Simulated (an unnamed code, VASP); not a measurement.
## Two plane-wave programs on Al

Contents of INCAR:

```
PREC = Accurate
ENCUT = 400
EDIFF = 1E-6
ISMEAR = 1
SIGMA = 0.1
LREAL = F
LASPH = T
NELM = 120
ALGO = Normal
ISIF = 2
LWAVE = F
LCHARG = F
LDIPOL = T
IDIPOL = 3
DIPOL = 0.5 0.5 0.654
GGA = PE
IVDW = 12
NBANDS = 30
GGA_COMPAT = F
NELMDL = -8
```

Contents of KPOINTS:

```
regular mesh
0
Gamma
  9 9 1
```

File POSCAR:

```
Al
1.0
    4.7812180677      0.0000000000      0.0000000000
   -2.3906090338      4.1406562776      0.0000000000
    0.0000000000      0.0000000000     28.3456648487
Al
12
Direct
    0.4907811217      0.5325366832      0.5367839908
    0.8171279089      0.2000703007      0.5289729684
    0.1312695854      0.8597142769      0.5202935969
    0.8288578002      0.5288071451      0.6109440539
    0.1513113652      0.1887550077      0.6128118520
    0.4856176768      0.8653489219      0.6110880806
    0.1598918838      0.5354419203      0.6952935013
    0.4936039784      0.2013831069      0.6953149807
    0.8252311806      0.8669567086      0.6955978817
    0.4884934286      0.5302481903      0.7797399913
    0.8228451274      0.1975254487      0.7797574230
    0.1560046859      0.8648770600      0.7798690991
```

Input for the unnamed code:

```yaml
crystal:
  lattice:
    - [4.7812180677, 0.0, 0.0]
    - [-2.3906090338, 4.1406562776, 0.0]
    - [0.0, 0.0, 28.3456648487]
  atoms:
    - { symbol: Al, position: [0.4907811217, 0.5325366832, 0.5367839908] }
    - { symbol: Al, position: [0.8171279089, 0.2000703007, 0.5289729684] }
    - { symbol: Al, position: [0.1312695854, 0.8597142769, 0.5202935969] }
    - { symbol: Al, position: [0.8288578002, 0.5288071451, 0.6109440539] }
    - { symbol: Al, position: [0.1513113652, 0.1887550077, 0.612811852] }
    - { symbol: Al, position: [0.4856176768, 0.8653489219, 0.6110880806] }
    - { symbol: Al, position: [0.1598918838, 0.5354419203, 0.6952935013] }
    - { symbol: Al, position: [0.4936039784, 0.2013831069, 0.6953149807] }
    - { symbol: Al, position: [0.8252311806, 0.8669567086, 0.6955978817] }
    - { symbol: Al, position: [0.4884934286, 0.5302481903, 0.7797399913] }
    - { symbol: Al, position: [0.8228451274, 0.1975254487, 0.779757423] }
    - { symbol: Al, position: [0.1560046859, 0.86487706, 0.7798690991] }
basis:
  ecutwfc: 420
kpoints:
  mp_grid: { grid: [9, 9, 1] }
hamiltonian:
  xc: pbe
  dispersion: d3bj
  pseudopotentials: { kind: paw, paw: { folder: soft_1 } }
scf:
  occupations: { method: methfessel_paxton, width: 0.1 }
  n_extra_bands: 10
  max_iter: 160
output:
  forces: true
  eigenvalues: true
efield:
  axis: 3
  dipole_correction: true
```

Alike in both runs: task single point; functional PBE; dispersion D3(BJ); k mesh 9 × 9 × 1; occupations methfessel-paxton of order 1, width 0.1 eV; no spin polarisation.

|  | VASP | unnamed code |
| --- | --- | --- |
| version | VASP 6.6.1 | unnamed code |
| potentials or method | VASP PAW PBE potentials, release 64 (Al) | scalar-relativistic, plane waves, PAW |
| plane-wave cutoff (eV) | 400 | 420 |
| valence electrons in the cell | 36 | 36 |

```csv
,VASP,unnamed code,unnamed code less VASP
gap on the k mesh at the Fermi level (eV),none,none,-
rms of the force components (eV/Å),0.202,0.202,-0.0001
```

Atom by atom the forces differ by 0.000 eV/Å (rms over components). A gap of «none» marks a metal or a gap that the smearing closes.

How long it took:

|  | unnamed code | VASP |
| --- | --- | --- |
| wall time | 3.1 s | not given |
| run on | 2 threads | 1 core |
| processor | AMD EPYC 7R13 (Zen 3) | virtual AMD Turin |
| GPUs | 1 NVIDIA H100 GPU | none |
| launch command | not recorded | `mpirun -np 1 vasp_std > vasp.out` |

Each run was timed once on a shared host, so it is rough. A run may also have computed things that aren't shown. The unnamed code was a development build.
